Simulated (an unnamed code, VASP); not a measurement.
**Two plane-wave programs on Bi**

INCAR

```
SYSTEM = Bi
ALGO = Normal ; EDIFF = 1E-7
ENCUT = 520 ; GGA = RE
ISIF = 2 ; ISMEAR = -1
LASPH = .TRUE. ; LCHARG = .TRUE.
LELF = .TRUE. ; LREAL = .FALSE.
LVHAR = .TRUE. ; LWAVE = .FALSE.
NBANDS = 14 ; NELM = 80
PREC = Accurate ; SIGMA = 0.1
```

KPOINTS

```
k-points
0
G
  18 18 18
  0 0 0
```

File POSCAR:

```
Bi
1.0
    0.0000000000      2.4989568475      2.4989568475
    2.4989568475      0.0000000000      2.4989568475
    2.4989568475      2.4989568475      0.0000000000
Bi
1
Direct
    0.0000000000      0.0000000000      0.0000000000
```

Input for the unnamed code:

```yaml
crystal:
  lattice:
    - [0.0, 2.4989568475, 2.4989568475]
    - [2.4989568475, 0.0, 2.4989568475]
    - [2.4989568475, 2.4989568475, 0.0]
  atoms:
    - { symbol: Bi, position: [0.0, 0.0, 0.0] }
hamiltonian:
  xc: revpbe
  pseudopotentials:
    kind: paw
    paw:
      Bi: "pseudopotentials/Bi.paw"
basis:
  ecutwfc: 420
  fft_grid_basis: typed
kpoints:
  mp_grid: { grid: [18, 18, 18], shift: [0, 0, 0] }
magnetization:
  spin_polarized: false
scf:
  occupations: { method: fermi_dirac, width: 0.1 }
output:
  stress: true
  write_density: true
  write_potential: true
  elf: true
  volumetric_format: npy
```

Alike in both runs: task single point; functional revPBE; k mesh 18 × 18 × 18; occupations fermi-dirac, width 0.1 eV; no spin polarisation.

|  | VASP | unnamed code |
| --- | --- | --- |
| version | VASP 6.6.1 | unnamed code |
| potentials or method | VASP PAW PBE potentials, release 64 (Bi_d) | plane waves (420 eV) with PAW, scalar-relativistic |
| plane-wave cutoff (eV) | 520 | 420 |
| valence electrons in the cell | 15 | 15 |

VASP gave:

| Quantity | Value |
| --- | --- |
| pressure (GPa) | 1.9 |

Q: What did the unnamed code give for the same quantities?

A: Pressure (GPa): 2.0.

VASP's potentials were made for PBE, not for revPBE. With one functional, cell and mesh, what is left measures potentials, basis and numerics.

Spin-orbit coupling is off throughout.
